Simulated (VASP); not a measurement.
GaBAs2, 8 atoms in the cell. Symmetry: Pmn2_1, No. 31, orthorhombic system. The conventional cell has a = 3.668 Å, b = 7.447 Å, c = 5.218 Å, α = 90.00°, β = 90.00°, γ = 90.00°. Within 2.8 Å of B (site symmetry m) lie 4 As at 2.08 to 2.18 Å. Within 2.8 Å of As (site symmetry m) lie 3 B at 2.10 to 2.18 Å and 1 Ga at 2.45 Å. Within 2.8 Å of As (site symmetry m) lie 1 B at 2.08 Å and 3 Ga at 2.38 to 2.43 Å. Within 3.1 Å of Ga (site symmetry m) lie 4 As at 2.38 to 2.45 Å. 

```yaml
Program: VASP 6.6.1
Task: single point
Functional: PBE
Potentials_or_basis: VASP PAW PBE potentials, release 64 (B, As, Ga_d)
Cutoff: 500 eV
k_mesh: 8 × 4 × 6
Occupations: fermi-dirac, width 0.02 eV
Spin: no spin polarisation
Dipole_correction: no
Further_INCAR_settings: ALGO = Normal; EDIFF = 1e-06; NBANDS = 36
```

Potentials or basis: VASP PAW PBE potentials, release 64 (B, As, Ga_d).

Run with:

```sh
$ cat potpaw_PBE.64/B/POTCAR potpaw_PBE.64/As/POTCAR potpaw_PBE.64/Ga_d/POTCAR > POTCAR
$ mpirun -np 1 vasp_std > vasp.out
```

Hardware: 1 thread of Oxide Virtual Turin-like Processor, with other jobs on the host.

Task: How long does it take, and how much memory?

Result: Wall time 3.6 min on 1 thread of Oxide Virtual Turin-like Processor, with other jobs on the host, peak memory 0.36 GiB. Counts: scf iterations 14, k points 60.
